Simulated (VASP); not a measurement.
# Si62P (a cell with a defect) in VASP: single point with PBE+D3(BJ)

Aim: the single point of Si62P (a cell with a defect) with PBE+D3(BJ).

Everything below comes from runs of VASP 6.6.1. Logs are shortened: lines on timing, memory, paths and dates and some standing lists are left out, and cuts for length are marked.

## 1. The cell of the first run

The cell holds a defect, 63 atoms: a = 10.860 Å, b = 10.860 Å, c = 10.860 Å, α = 90.00°, β = 90.00°, γ = 90.00°.

## 2. Single point, PBE+D3(BJ)

The input, INCAR:

```
SYSTEM = Si62P
PREC = Accurate
ENCUT = 520
EDIFF = 1E-7
ISMEAR = -1
SIGMA = 0.05
LREAL = Auto
LASPH = .True.
NELM = 80
ALGO = Normal
ISIF = 2
LWAVE = .False.
LCHARG = .False.
GGA = PE
IVDW = 12
NELECT = 254.0
NBANDS = 164
```

The input, KPOINTS:

```
regular mesh
0
Gamma
  1 1 1
  0 0 0
```

The input, POSCAR:

```
Si62P
1.0
   10.8600000000      0.0000000000      0.0000000000
    0.0000000000     10.8600000000      0.0000000000
    0.0000000000      0.0000000000     10.8600000000
Si P
62 1
Direct
    0.4997976980      0.0065746777     -0.0044184162
    0.6270137201      0.1260910681      0.1240682320
    0.7575956722      0.2537291897      0.0067845304
    0.8825406077      0.3778214549      0.1338338858
    0.7509401473     -0.0003501842      0.2491138122
    0.8772226519      0.1246889503      0.3740682320
   -0.0015965009      0.0021003683     -0.0028130755
    0.1224916206      0.1303616943      0.1205667587
    0.2526287293      0.2547623389     -0.0048435543
    0.3760178637      0.3763887661      0.1251231123
    0.5018778085      0.4967229282     -0.0042434622
    0.6215388582      0.6269902394      0.1207721915
    0.7498328729      0.7523991713     -0.0023362799
    0.8757706262      0.8752243094      0.1242020258
    0.2440102210      0.0009472376      0.2426941989
    0.3756839779      0.1168579190      0.3678139963
    0.5006739411      0.2492027624      0.2491463168
    0.6245816759      0.3751647330      0.3751228361
    0.7483809392      0.5054722836      0.2483941068
    0.8775315838      0.6224300184      0.3767520258
    0.5002438306     -0.0069280847      0.4915952118
    0.6001343462      0.1402774401      0.6115240331
    0.7498656538      0.2501675875      0.4974049724
    0.8739516575      0.3741783610      0.6253260589
    0.7318439227      0.0194134438      0.7462307551
    0.8720584715      0.1283163904      0.8729945672
    0.0026586556      0.5002432781     -0.0014227440
    0.1260593002      0.6229629834      0.1271191529
    0.2543508287      0.7460466851      0.0017000000
    0.3751845304      0.8767267956      0.1239568140
    0.0111360958      0.2547199816      0.2609437385
    0.1441717311      0.3716084715      0.3942038674
    0.2516670350      0.4984170350      0.2542014733
    0.3761037753      0.6208174954      0.3813696133
    0.5007775322      0.7492272560      0.2515611418
    0.6320193370      0.8681272560      0.3756156538
   -0.0012928177     -0.0006262431      0.4993834254
    0.1259922652      0.1227035912      0.6249332413
    0.2757371087      0.2367591160      0.5150267035
    0.4986458564      0.4907083794      0.5088360958
    0.6232273481      0.6205744015      0.6293928177
    0.7534546041      0.7458572744      0.5049787293
    0.8648198895      0.8862011971      0.6293408840
    0.2513563536      0.0003691529      0.7497939227
    0.3771688766      0.1339588398      0.8654405157
    0.6259383978      0.3647811234      0.8795227440
    0.7470654696      0.4942112339      0.7541738490
    0.8733239411      0.6239556169      0.8749412523
    0.0001580110      0.7495572744      0.2499481584
    0.1250517495      0.8745226519      0.3742930018
    0.0038825967      0.4983393186      0.5030639042
    0.1182763352      0.6321555249      0.6285161142
    0.2488134438      0.7493678637      0.5007794659
    0.3752400552      0.8743755985      0.6238705341
    0.0019691529      0.2507273481      0.7489225599
    0.1290490792      0.3796844383      0.8686756906
    0.2504371087      0.5046366483      0.7387604052
    0.3738730203      0.6210387661      0.8712889503
    0.4998813996      0.7504704420      0.7511707182
    0.6242900552      0.8795500921      0.8731359116
   -0.0065634438      0.7592827808      0.7525987109
    0.1276061694      0.8738308471      0.8802588398
    0.4380251381      0.2817849908      0.6568312155
```

Potentials or basis: VASP PAW PBE potentials, release 64 (Si, P).

Launch:

```
> cat potpaw_PBE.64/Si/POTCAR potpaw_PBE.64/P/POTCAR > POTCAR
> mpirun -np 1 vasp_gam > vasp.out
```

OUTCAR:

```text
SYSTEM = Si62P
   PREC = Accurate
   ENCUT = 520
   EDIFF = 1E-7
   ISMEAR = -1
   LREAL = Auto
   LASPH = .True.
   NELM = 80
   ISIF = 2
   GGA = PE
   IVDW = 12
   NELECT = 254.0
 IVDW          = 12

 ion  position               nearest neighbor table
   1  0.500  0.007  0.996-  60 2.35   2 2.35  45 2.38  30 2.40
   2  0.627  0.126  0.124-  17 2.35   1 2.35   5 2.35   3 2.36
   3  0.758  0.254  0.007-  46 2.33  26 2.35   2 2.36   4 2.36
   4  0.883  0.378  0.134-   3 2.36  19 2.36  27 2.37  31 2.38
   5  0.751  1.000  0.249-  14 2.35   2 2.35   6 2.36  36 2.37
   6  0.877  0.125  0.374-  37 2.33  23 2.36   5 2.36  31 2.37
[... 37 lines left out ...]
  44  0.251  0.000  0.750-  38 2.34  45 2.36  54 2.36  62 2.39
  45  0.377  0.134  0.865-   9 2.35  44 2.36   1 2.38  63 2.85
  46  0.626  0.365  0.880-   3 2.33  11 2.34  47 2.36
  47  0.747  0.494  0.754-  41 2.35  24 2.36  46 2.36  48 2.36
  48  0.873  0.624  0.875-  13 2.35  27 2.36  47 2.36  61 2.37
  49  0.000  0.750  0.250-  50 2.35  28 2.35  14 2.36  20 2.36
  50  0.125  0.875  0.374-  49 2.35  53 2.35  37 2.36  15 2.37
  51  0.004  0.498  0.503-  52 2.35  24 2.36  20 2.36  32 2.37
  52  0.118  0.632  0.629-  57 2.33  51 2.35  53 2.36  61 2.36
  53  0.249  0.749  0.501-  54 2.35  50 2.35  34 2.35  52 2.36
  54  0.375  0.874  0.624-  53 2.35  44 2.36  59 2.36  21 2.36
  55  0.002  0.251  0.749-  24 2.35  56 2.36  38 2.36  26 2.36
  56  0.129  0.380  0.869-   9 2.35  55 2.36  57 2.36  27 2.36
  57  0.250  0.505  0.739-  52 2.33  58 2.34  56 2.36
  58  0.374  0.621  0.871-  57 2.34  29 2.35  59 2.36  11 2.36
  59  0.500  0.750  0.751-  41 2.35  60 2.35  58 2.36  54 2.36
  60  0.624  0.880  0.873-   1 2.35  59 2.35  25 2.36  13 2.37
  61  0.993  0.759  0.753-  52 2.36  62 2.36  48 2.37  43 2.38
  62  0.128  0.874  0.880-   7 2.35  29 2.36  61 2.36  44 2.39
  63  0.438  0.282  0.657-  22 2.39  39 2.39  45 2.85  40 2.86

  LATTYP: Found a simple cubic cell.
 ALAT       =    10.8600000000

  Lattice vectors:

 A1 = (  10.8600000000,   0.0000000000,   0.0000000000)
 A2 = (   0.0000000000,  10.8600000000,   0.0000000000)
 A3 = (   0.0000000000,   0.0000000000,  10.8600000000)

Analysis of symmetry for initial positions (statically):
=====================================================================
 Subroutine PRICEL returns:
 Original cell was already a primitive cell.

 Routine SETGRP: Setting up the symmetry group for a
 simple cubic supercell.

 Subroutine GETGRP returns: Found  1 space group operations
 (whereof  1 operations were pure point group operations)
 out of a pool of 48 trial point group operations.

[... 218 lines left out ...]
   ISIF   =      2    stress and relaxation
   ISYM   =      2    0-nonsym 1-usesym 2-fastsym
   POTIM  = 0.5000    time-step for ionic-motion
   TEBEG  =    0.0;   TEEND  =   0.0 temperature during run
   PSTRESS=    0.0 pullay stress
   NELECT =     254.0000    total number of electrons
   NUPDOWN=      -1.0000    fix difference up-down
   EMIN   =  10.00;   EMAX   =-10.00  energy-range for DOS
   EFERMI =   0.00;   METHOD = LEGACY
   ISMEAR =    -1;   SIGMA  =   0.05  broadening in eV -4-tet -1-fermi 0-gaus
   EFERMI_NEDOS =   21; number of points for ismear=-14 and -15
   IALGO  =     38    algorithm
   IMIX   =      4    mixing-type and parameters
     AMIX     =   0.40;   BMIX     =  1.00
     AMIX_MAG =   1.60;   BMIX_MAG =  1.00
  volume/ion in A,a.u.               =      20.33       137.20
  Fermi-wavevector in a.u.,A,eV,Ry     =   0.954677  1.804077 12.400449  0.911407
  Thomas-Fermi vector in A             =   2.083445
   LORBIT       =      0    0 simple, 1 ext, 2 COOP (PROOUT), +10 PAW based schemes
   GGA     = PE    functional components
   LHFCALC =     F    Hartree Fock is set to
   AEXX    =    0.0000 exact exchange contribution
   IVDW    =    12    specifies the selected vdW correction
   LEPSILON=     F    determine dielectric tensor
   LRPA    =     F    only Hartree local field effects (RPA)
 non-spin polarized calculation
  energy-cutoff  :      520.00
  volume of cell :     1280.82
 maximum number of plane-waves:     17229
 NGX is ok and might be reduce to    84

 number of electron     253.9999995 magnetization

 Free energy of the ion-electron system (eV)
  ---------------------------------------------------
  ext. energy  EPLUGINS =         0.00000000
  ---------------------------------------------------
  free energy    TOTEN  =      -325.73687760 eV

  energy without entropy =     -325.65511599  energy(sigma->0) =     -325.69599679

 E-fermi :   6.1058     XC(G=0):  -9.3682

 val. band max:        6.0007996967   @ k =   0.0000   0.0000   0.0000
 cond. band min:       6.2371901959   @ k =   0.0000   0.0000   0.0000
 fundamental gap:      0.2363904991
 Fermi energy:         6.1058381575

 k-point     1 :       0.0000    0.0000    0.0000
  band No.  band energies     occupation
      1      -6.2528      2.00000
      2      -5.4931      2.00000
      3      -5.1567      2.00000
      4      -5.1394      2.00000
      5      -5.1390      2.00000
      6      -5.0970      2.00000
[... 131 lines left out ...]
    138       6.9120      0.00000
    139       6.9433      0.00000
 [bands above 139 left out]

------------------------ aborting loop because EDIFF is reached ----------------------------------------

 Edisp (eV)  -19.82165

 E6    (eV) :   -11.6184

 E8    (eV) :    -8.2033

  FORCE on cell =-STRESS in cart. coord.  units (eV):
  Direction    XX          YY          ZZ          XY          YZ          ZX
  --------------------------------------------------------------------------------------
  -------------------------------------------------------------------------------------
  Total      -1.35742     2.02683     1.91134    -2.13401     6.20485     2.10762
  in kB      -1.69799     2.53536     2.39089    -2.66943     7.76162     2.63641
  external pressure =        1.08 kB  Pullay stress =        0.00 kB

 VOLUME and BASIS-vectors are now :
 -----------------------------------------------------------------------------
  energy-cutoff  :      520.00
  volume of cell :     1280.82
      direct lattice vectors                 reciprocal lattice vectors
    10.860000000  0.000000000  0.000000000     0.092081031  0.000000000  0.000000000
     0.000000000 10.860000000  0.000000000     0.000000000  0.092081031  0.000000000
     0.000000000  0.000000000 10.860000000     0.000000000  0.000000000  0.092081031

 POSITION                                       TOTAL-FORCE (eV/Angst)
 -----------------------------------------------------------------------------------
      5.42780      0.07140     10.81202        -0.000809     -0.001566      0.002589
      6.80937      1.36935      1.34738         0.005648      0.001321      0.002253
      8.22749      2.75550      0.07368         0.002704     -0.001504      0.004001
      9.58439      4.10314      1.45344         0.000114     -0.002396      0.001693
      8.15521     10.85620      2.70538        -0.002658     -0.002389      0.000398
      9.52664      1.35412      4.06238         0.000199     -0.001675      0.000036
[... 55 lines left out ...]
      1.38580      9.48980      9.55961        -0.001128      0.001456     -0.001762
      4.75695      3.06019      7.13319        -0.005057     -0.022042     -0.015354
 -----------------------------------------------------------------------------------
    total drift:                                0.016575      0.005028     -0.011889

  FREE ENERGIE OF THE ION-ELECTRON SYSTEM (eV)
  ---------------------------------------------------
  free  energy   TOTEN  =      -345.5585274760 eV

  energy  without entropy=     -345.4767658661  energy(sigma->0) =     -345.51764667
```

Run time: 11 min. Hardware: 1 thread of Intel Xeon Platinum 8259CL at 2.50GHz (Skylake/Cascade Lake), shared host; peak memory 1 GiB.

What came out:

- Free energy: -345.5585 eV
- Largest force: 0.027 eV/Å
- Dispersion energy per atom: -0.315 eV

Forces on the atoms (eV/Å):
```
Si  -0.001 -0.002  0.003
Si   0.006  0.001  0.002
Si   0.003 -0.002  0.004
Si   0.000 -0.002  0.002
Si  -0.003 -0.002  0.000
Si   0.000 -0.002  0.000
Si  -0.003  0.002 -0.004
Si   0.005 -0.002  0.004
Si  -0.001 -0.001  0.001
Si   0.000  0.003  0.002
Si   0.000  0.005  0.005
Si   0.004 -0.003  0.003
Si  -0.001  0.002 -0.001
Si   0.002  0.001 -0.001
Si  -0.001 -0.002  0.004
Si   0.002  0.001  0.001
Si   0.000  0.001  0.000
Si   0.006 -0.003 -0.006
Si  -0.001 -0.001  0.000
Si   0.002  0.001 -0.002
Si  -0.003  0.002  0.000
Si  -0.007  0.006 -0.002
Si  -0.003  0.003  0.001
Si  -0.002  0.000  0.003
Si   0.003 -0.002  0.002
Si   0.003  0.000  0.005
Si  -0.001  0.001  0.000
Si  -0.001  0.001  0.002
Si  -0.006  0.000 -0.003
Si   0.002  0.000 -0.002
Si  -0.003  0.001 -0.004
Si  -0.006  0.007 -0.005
Si   0.002 -0.001  0.003
Si  -0.004  0.005 -0.005
Si  -0.002  0.002 -0.006
Si  -0.002  0.000 -0.002
Si   0.002  0.001 -0.002
Si   0.004  0.000  0.002
Si   0.017 -0.004  0.019
Si  -0.001  0.002 -0.002
Si   0.008  0.001  0.003
Si  -0.003  0.003 -0.001
Si   0.001 -0.002 -0.001
Si  -0.006 -0.005  0.002
Si  -0.003  0.005 -0.004
Si  -0.008 -0.006 -0.004
Si   0.003  0.005 -0.004
Si   0.002  0.000  0.001
Si   0.001 -0.005  0.000
Si   0.000  0.000 -0.001
Si  -0.001  0.003  0.001
Si   0.000  0.002 -0.004
Si  -0.002  0.002 -0.001
Si   0.000  0.000 -0.002
Si  -0.002  0.000  0.001
Si  -0.004 -0.003  0.003
Si   0.001  0.000  0.005
Si   0.005  0.004  0.005
Si   0.001  0.001  0.000
Si   0.001 -0.002 -0.001
Si  -0.001 -0.002  0.001
Si  -0.001  0.001 -0.002
P   -0.005 -0.022 -0.015
```

Caveat: the k points lie up to 0.58 Å⁻¹ apart; the cell carries a net charge on a neutralising background, which shifts energy and pressure; the cell is charged against a uniform background, so pressure and absolute levels hang on convention.
